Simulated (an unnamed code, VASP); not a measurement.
## One calculation of Lu3Pt2, two programs

```
CELL_PARAMETERS angstrom
7.41292 0.00000 0.00000
-3.70646 6.41977 0.00000
0.00000 0.00000 3.65656
ATOMIC_POSITIONS crystal
Lu 0.50000 0.00000 0.00000
Lu 0.00000 0.50000 0.00000
Lu 0.50000 0.50000 0.00000
Pt 0.33333 0.66667 0.50000
Pt 0.66667 0.33333 0.50000
```

Alike in both runs: functional PBE; k mesh 6 × 6 × 10; occupations gaussian, width 0.1 eV; no spin polarisation.

The unnamed code relaxed the structure, and its values are those at the end. VASP's run is a single point on that final structure, the one shown.

|  | VASP | unnamed code |
| --- | --- | --- |
| version | VASP 6.6.1 | unnamed code |
| potentials or method | VASP PAW PBE potentials, release 64 (Lu, Pt_sv_GW) | scalar-relativistic, plane waves, PAW |
| plane-wave cutoff (eV) | 570 | 420 |
| valence electrons in the cell | 111 | 111 |

|  | VASP | unnamed code | unnamed code less VASP |
| --- | --- | --- | --- |
| gap on the k mesh at the Fermi level (eV) | none | none | - |
| pressure (GPa) | -0.1 | 0.0 | +0.11 |

A gap of «none» marks a metal or a gap that the smearing closes.

Neither program's run includes spin-orbit coupling.

Time and hardware:

- unnamed code: 91 s of wall time on 1 thread of an Intel Xeon 6975P-C (Granite Rapids), started by `dft run input.yaml --threads 1 --pin off --max-ram 2560MiB --backend cpu --events-out ev --progress --plain --runs-dir out`.

Each time is that of a single run on a host shared with other jobs, which can slow it. The unnamed code's time covers its whole relaxation, of 5 steps. The unnamed code was a development build.
